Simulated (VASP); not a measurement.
# Zn3Se (Im-3m) in VASP: single point with PBE

Aim: the single point of Zn3Se with PBE.

Program: VASP 6.6.1. These are calculated values, not measurements. Logs are shortened: lines on timing, memory, paths and dates and some standing lists are left out, and cuts for length are marked.

## 1. The cell of the first run

It takes space group Im-3m (No. 229, cubic). Conventional cell: a = 5.416 Å, b = 5.416 Å, c = 5.416 Å, α = 90.00°, β = 90.00°, γ = 90.00°. Within 3.6 Å of Zn (site symmetry 4/mmm) lie 4 Zn at 2.71 Å and 2 Se at 2.71 Å. Se (site symmetry m-3m) has 6 Zn at 2.71 Å within 3.6 Å.

## 2. Single point, PBE

INCAR reads:

```
SYSTEM = Zn3Se
PREC = Accurate ; ENCUT = 500
EDIFF = 1E-6 ; ISMEAR = -5
SIGMA = 0.1 ; LREAL = .FALSE.
LASPH = .TRUE. ; NELM = 120
ALGO = Normal ; ISIF = 2
LWAVE = .FALSE. ; LCHARG = .FALSE.
GGA = PE ; NBANDS = 29
GGA_COMPAT = .FALSE.
```

KPOINTS reads:

```
Automatic mesh
0
G
  12 12 12
  0 0 0
```

POSCAR reads:

```
Zn3Se
1.0
   -2.7077981989      2.7077981989      2.7077981989
    2.7077981989     -2.7077981989      2.7077981989
    2.7077981989      2.7077981989     -2.7077981989
Zn Se
3 1
Direct
    0.0000000000      0.5000000000      0.5000000000
    0.5000000000      0.0000000000      0.5000000000
    0.5000000000      0.5000000000      0.0000000000
    0.0000000000      0.0000000000      0.0000000000
```

Potentials or basis: VASP PAW PBE potentials, release 64 (Zn, Se).

The run is started by

```console
$ cat potpaw_PBE.64/Zn/POTCAR potpaw_PBE.64/Se/POTCAR > POTCAR
$ mpirun -np 1 vasp_std > vasp.out
```

OUTCAR:

```text
SYSTEM = Zn3Se
   PREC = Accurate
   ENCUT = 500
   EDIFF = 1E-6
   ISMEAR = -5
   LREAL = .FALSE.
   LASPH = .TRUE.
   NELM = 120
   ISIF = 2
   GGA = PE

 ion  position               nearest neighbor table
   1  0.000  0.500  0.500-   2 2.71   3 2.71   4 2.71   4 2.71   3 2.71   2 2.71
   2  0.500  0.000  0.500-   1 2.71   3 2.71   4 2.71   3 2.71   4 2.71   1 2.71
   3  0.500  0.500  0.000-   1 2.71   2 2.71   4 2.71   2 2.71   1 2.71   4 2.71
   4  0.000  0.000  0.000-   1 2.71   2 2.71   3 2.71   1 2.71   2 2.71   3 2.71

  LATTYP: Found a body centered cubic cell.
 ALAT       =     5.4155963978

  Lattice vectors:

 A1 = (  -2.7077981989,   2.7077981989,   2.7077981989)
 A2 = (   2.7077981989,  -2.7077981989,   2.7077981989)
 A3 = (   2.7077981989,   2.7077981989,  -2.7077981989)

Analysis of symmetry for initial positions (statically):
=====================================================================
 Subroutine PRICEL returns:
 Original cell was already a primitive cell.

 Routine SETGRP: Setting up the symmetry group for a
 body centered cubic supercell.

 Subroutine GETGRP returns: Found 48 space group operations
 (whereof 48 operations were pure point group operations)
 out of a pool of 48 trial point group operations.

The static configuration has the point symmetry O_h .

Analysis of symmetry for dynamics (positions and initial velocities):
=====================================================================
 Subroutine PRICEL returns:
 Original cell was already a primitive cell.

 Routine SETGRP: Setting up the symmetry group for a
 body centered cubic supercell.

 Subroutine GETGRP returns: Found 48 space group operations
 (whereof 48 operations were pure point group operations)
 out of a pool of 48 trial point group operations.

The dynamic configuration has the point symmetry O_h .

 Subroutine INISYM returns: Found 48 space group operations
 (whereof 48 operations are pure point group operations),
 and found     1 'primitive' translations

----------------------------------------------------------------------------------------

                                     Primitive cell

  volume of cell :      79.4162

  direct lattice vectors                    reciprocal lattice vectors
    -2.707798199  2.707798199  2.707798199     0.000000000  0.184651870  0.184651870
     2.707798199 -2.707798199  2.707798199     0.184651870  0.000000000  0.184651870
     2.707798199  2.707798199 -2.707798199     0.184651870  0.184651870  0.000000000

  length of vectors
     4.690044057  4.690044057  4.690044057     0.261137178  0.261137178  0.261137178

  position of ions in fractional coordinates (direct lattice)
     0.000000000  0.500000000  0.500000000
     0.500000000  0.000000000  0.500000000
     0.500000000  0.500000000  0.000000000
     0.000000000  0.000000000  0.000000000

  ion indices of the primitive-cell ions
   primitive index   ion index
                 1           1
                 2           2
                 3           3
                 4           4

----------------------------------------------------------------------------------------

 KPOINTS: Automatic mesh

Automatic generation of k-mesh.
 Grid dimensions read from file:
 generate k-points for:   12   12   12

 Generating k-lattice:

  Cartesian coordinates                     Fractional coordinates (reciprocal lattice)
     0.000000000  0.015387656  0.015387656     0.083333333  0.000000000  0.000000000
     0.015387656  0.000000000  0.015387656     0.000000000  0.083333333  0.000000000
     0.015387656  0.015387656  0.000000000     0.000000000  0.000000000  0.083333333

  Length of vectors
     0.021761432  0.021761432  0.021761432

  Shift w.r.t. Gamma in fractional coordinates (k-lattice)
     0.000000000  0.000000000  0.000000000

 TETIRR: Found   1910 inequivalent tetrahedra from    10368

 Subroutine IBZKPT returns following result:
 ===========================================

 Found     72 irreducible k-points:

 Following reciprocal coordinates:
            Coordinates               Weight
  0.000000  0.000000  0.000000      1.000000
  0.083333  0.000000  0.000000     12.000000
  0.166667  0.000000  0.000000     12.000000
  0.250000  0.000000  0.000000     12.000000
  0.333333  0.000000  0.000000     12.000000
  0.416667  0.000000  0.000000     12.000000
[... 16 lines left out ...]
  0.333333  0.083333  0.083333     24.000000
  0.416667  0.083333  0.083333     12.000000
 [... further k-points ...]
   k-points           NKPTS =     72   k-points in BZ     NKDIM =     72   number of bands    NBANDS=     29
   number of dos      NEDOS =    301   number of ions     NIONS =      4
   total plane-waves  NPLWV =  46656
   dimension x,y,z NGX =    36 NGY =   36 NGZ =   36
   dimension x,y,z NGXF=    72 NGYF=   72 NGZF=   72
   ions per type =               3   1
   NGX,Y,Z   is equivalent  to a cutoff of  12.76, 12.76, 12.76 a.u.
   NGXF,Y,Z  is equivalent  to a cutoff of  25.52, 25.52, 25.52 a.u.
 SYSTEM =  Zn3Se
   PREC   = accura    normal or accurate (medium, high low for compatibility)
   ISTART =      0    job   : 0-new  1-cont  2-samecut
   ICHARG =      2    charge: 1-file 2-atom 10-const
   ISPIN  =      1    spin polarized calculation?
   LNONCOLLINEAR =      F non collinear calculations
   LSORBIT =      F    spin-orbit coupling
   LASPH  =      T    aspherical Exc in radial PAW
   ENCUT  =  500.0 eV  36.75 Ry    6.06 a.u.   8.55  8.55  8.55*2*pi/ulx,y,z
   NELM   =    120;   NELMIN=  2; NELMDL= -5     # of ELM steps
   EDIFF  = 0.1E-05   stopping-criterion for ELM
   LREAL  =      F    real-space projection
   EDIFFG = 0.1E-04   stopping-criterion for IOM
   NSW    =      0    number of steps for IOM
   IBRION =     -1    ionic relax: 0-MD 1-quasi-New 2-CG
   NFREE  =      0    steps in history (QN), initial steepest desc. (CG)
   ISIF   =      2    stress and relaxation
   ISYM   =      2    0-nonsym 1-usesym 2-fastsym
   POTIM  = 0.5000    time-step for ionic-motion
   TEBEG  =    0.0;   TEEND  =   0.0 temperature during run
   PSTRESS=    0.0 pullay stress
   NELECT =      42.0000    total number of electrons
   NUPDOWN=      -1.0000    fix difference up-down
   EMIN   =  10.00;   EMAX   =-10.00  energy-range for DOS
   EFERMI =   0.00;   METHOD = LEGACY
   ISMEAR =    -5;   SIGMA  =   0.10  broadening in eV -4-tet -1-fermi 0-gaus
   EFERMI_NEDOS =   21; number of points for ismear=-14 and -15
   IALGO  =     38    algorithm
   IMIX   =      4    mixing-type and parameters
     AMIX     =   0.40;   BMIX     =  1.00
     AMIX_MAG =   1.60;   BMIX_MAG =  1.00
  volume/ion in A,a.u.               =      19.85       133.98
  Fermi-wavevector in a.u.,A,eV,Ry     =   1.323899  2.501807 23.847060  1.752709
  Thomas-Fermi vector in A             =   2.453474
   LORBIT       =      0    0 simple, 1 ext, 2 COOP (PROOUT), +10 PAW based schemes
   GGA     = PE    functional components
   LHFCALC =     F    Hartree Fock is set to
   AEXX    =    0.0000 exact exchange contribution
   IVDW    =     0    specifies the selected vdW correction
   LEPSILON=     F    determine dielectric tensor
   LRPA    =     F    only Hartree local field effects (RPA)
 non-spin polarized calculation
 Fermi weights with tetrahedron method with Bloechl corrections
  energy-cutoff  :      500.00
  volume of cell :       79.42
 maximum number of plane-waves:      2034
 NGX is ok and might be reduce to    36

 number of electron      41.9999967 magnetization

 Free energy of the ion-electron system (eV)
  ---------------------------------------------------
  ext. energy  EPLUGINS =         0.00000000
  ---------------------------------------------------
  free energy    TOTEN  =        -6.33024332 eV

  energy without entropy =       -6.33024332  energy(sigma->0) =       -6.33024332

 E-fermi :   2.5307     XC(G=0): -10.2224

 val. band max:        2.6672138917   @ k =   0.3333   0.0000   0.0000
 cond. band min:       2.2994361356   @ k =   0.1667   0.1667   0.1667
 fundamental gap:     -0.3677777561
 Fermi energy:         2.5307498421

 k-point     1 :       0.0000    0.0000    0.0000
  band No.  band energies     occupation
      1     -11.2878      2.00000
      2      -5.1064      2.00000
      3      -5.1064      2.00000
      4      -5.0485      2.00000
      5      -4.9595      2.00000
      6      -4.9595      2.00000
[... 21 lines left out ...]
     28       7.5084      0.00000
     29      11.4212      0.00000

 k-point     2 :       0.0833    0.0000    0.0000
  band No.  band energies     occupation
      1     -11.2640      2.00000
      2      -5.1022      2.00000
      3      -5.0931      2.00000
      4      -5.0319      2.00000
      5      -4.9564      2.00000
      6      -4.9502      2.00000
[... 21 lines left out ...]
     28       7.8508      0.00000
     29      10.8520      0.00000

 k-point     3 :       0.1667    0.0000    0.0000
  band No.  band energies     occupation
      1     -11.1974      2.00000
      2      -5.0947      2.00000
      3      -5.0539      2.00000
      4      -4.9854      2.00000
      5      -4.9475      2.00000
      6      -4.9190      2.00000
[... 21 lines left out ...]
     28       8.7894      0.00000
     29       9.7430      0.00000

 k-point     4 :       0.2500    0.0000    0.0000
  band No.  band energies     occupation
      1     -11.1026      2.00000
      2      -5.0887      2.00000
      3      -4.9919      2.00000
      4      -4.9377      2.00000
      5      -4.9342      2.00000
      6      -4.8721      2.00000
[... 597 lines left out ...]
     28       9.5406      0.00000
     29      11.3348      0.00000

 k-point    23 :       0.3333    0.0833    0.0833
  band No.  band energies     occupation
      1     -10.9030      2.00000
      2      -5.0230      2.00000
      3      -4.9413      2.00000
      4      -4.8767      2.00000
      5      -4.8557      2.00000
      6      -4.7304      2.00000
[... 21 lines left out ...]
     28       9.6036      0.00000
     29      11.4254      0.00000

 k-point    24 :       0.4167    0.0833    0.0833
  band No.  band energies     occupation
      1     -10.8763      2.00000
      2      -5.0216      2.00000
      3      -4.9380      2.00000
      4      -4.8926      2.00000
      5      -4.8388      2.00000
      6      -4.7086      2.00000
[... 21 lines left out ...]
     28       9.7133      0.00000
     29      10.8303      0.00000

 [... further k-points ...]

------------------------ aborting loop because EDIFF is reached ----------------------------------------

  FORCE on cell =-STRESS in cart. coord.  units (eV):
  Direction    XX          YY          ZZ          XY          YZ          ZX
  --------------------------------------------------------------------------------------
  -------------------------------------------------------------------------------------
  Total        0.0614788      0.0614788      0.0614788      0.0000000      0.0000000      0.0000000
  in kB        1.2403006      1.2403006      1.2403006      0.0000000      0.0000000      0.0000000
  external PRESSURE =       1.2403006 kB  Pullay stress =       0.0000000 kB

 VOLUME and BASIS-vectors are now :
 -----------------------------------------------------------------------------
  energy-cutoff  :      500.00
  volume of cell :       79.42
      direct lattice vectors                 reciprocal lattice vectors
    -2.707798199  2.707798199  2.707798199     0.000000000  0.184651870  0.184651870
     2.707798199 -2.707798199  2.707798199     0.184651870  0.000000000  0.184651870
     2.707798199  2.707798199 -2.707798199     0.184651870  0.184651870  0.000000000

 POSITION                                       TOTAL-FORCE (eV/Angst)
 -----------------------------------------------------------------------------------
      2.70780      0.00000      0.00000         0.000000      0.000000     -0.000000
      0.00000      2.70780      0.00000         0.000000     -0.000000      0.000000
      0.00000      0.00000      2.70780        -0.000000      0.000000     -0.000000
      0.00000      0.00000      0.00000         0.000000      0.000000     -0.000000
 -----------------------------------------------------------------------------------
    total drift:                                0.000000      0.000000     -0.000000

  FREE ENERGIE OF THE ION-ELECTRON SYSTEM (eV)
  ---------------------------------------------------
  free  energy   TOTEN  =        -6.3302433206 eV

  energy  without entropy=       -6.3302433206  energy(sigma->0) =       -6.33024332
```

Wall time 2.7 min (1 thread of Intel Xeon (Emerald Rapids), shared host); peak memory 0.3 GiB.

Results:

| Quantity | Value |
| --- | --- |
| Free energy | -6.3302 eV |
| Pressure | 0.1 GPa |
| Band gap on the k mesh | zero (bands 21 and 22 overlap by 2.19 eV) |

Caveat: tetrahedron occupations give inexact forces and stress in metals.
